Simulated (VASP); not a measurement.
Ho3N:

```
Ho N
1.0
     5.25014    0.00000    0.00000
     0.00000    5.25014    0.00000
     0.00000    0.00000    3.05433
Ho N
3 1
Direct
  0.00000 0.50000 0.50000
  0.50000 0.00000 0.50000
  0.00000 0.00000 0.50000
  0.50000 0.50000 0.00000
```

The cell was generated, and may not be a known phase.

| Quantity | Value |
| --- | --- |
| Program | VASP 6.6.1 |
| Task | relaxation of cell and atoms |
| Functional | PBE |
| Potentials or basis | VASP PAW PBE potentials, release 64 (Ho_3, N), 4f in core |
| Cutoff | 600 eV |
| k mesh | 4 × 4 × 6 |
| Occupations | gaussian, width 0.2 eV |
| Spin | no spin polarisation |

At the start: pressure 6.6 GPa; volume 21.05 Å³/atom.

How do energy, volume and symmetry change on relaxing?

Over 5 steps the energy falls by 67.8 meV/atom and the volume is 24.35 Å³/atom (+15.7 %); space group P4/mmm (No. 123, to 0.1 Å) before and after.

Step by step:
| step | energy change (eV) | largest force (eV/Å) | pressure (GPa) | volume (Å³) |
| --- | --- | --- | --- | --- |
| 1 | 0.0000 | 0.0000 | 6.55 | 84.19 |
| 2 | -0.2616 | 0.0000 | 0.79 | 95.09 |
| 3 | -0.2690 | 0.0000 | -0.43 | 98.48 |
| 4 | -0.2697 | 0.0000 | -0.15 | 97.67 |
| 5 | -0.2712 | 0.0000 | -0.02 | 97.40 |

Final structure:
```cif
data_structure
_symmetry_space_group_name_H-M 'P 1'
_symmetry_Int_Tables_number 1
_cell_length_a 5.5940
_cell_length_b 5.5940
_cell_length_c 3.1126
_cell_angle_alpha 90.000
_cell_angle_beta 90.000
_cell_angle_gamma 90.000
_cell_volume 97.40
loop_
_atom_site_label
_atom_site_type_symbol
_atom_site_fract_x
_atom_site_fract_y
_atom_site_fract_z
_atom_site_occupancy
Ho1 Ho 0.00000 0.50000 0.50000 1
Ho2 Ho 0.50000 0.00000 0.50000 1
Ho3 Ho 0.00000 0.00000 0.50000 1
N1 N 0.50000 0.50000 0.00000 1
```

Caveat: the volume moved by over 15 % at a fixed basis, so the end points are rough; the run has no spin polarisation.

The PBE cell relaxation behind this (4 atoms in its input) needed 2.3 min on one MPI rank of AMD EPYC 9R45 (Zen 5). The command was `mpirun -np 1 vasp_std > vasp.out`. The host was shared with other jobs, which can slow a run.
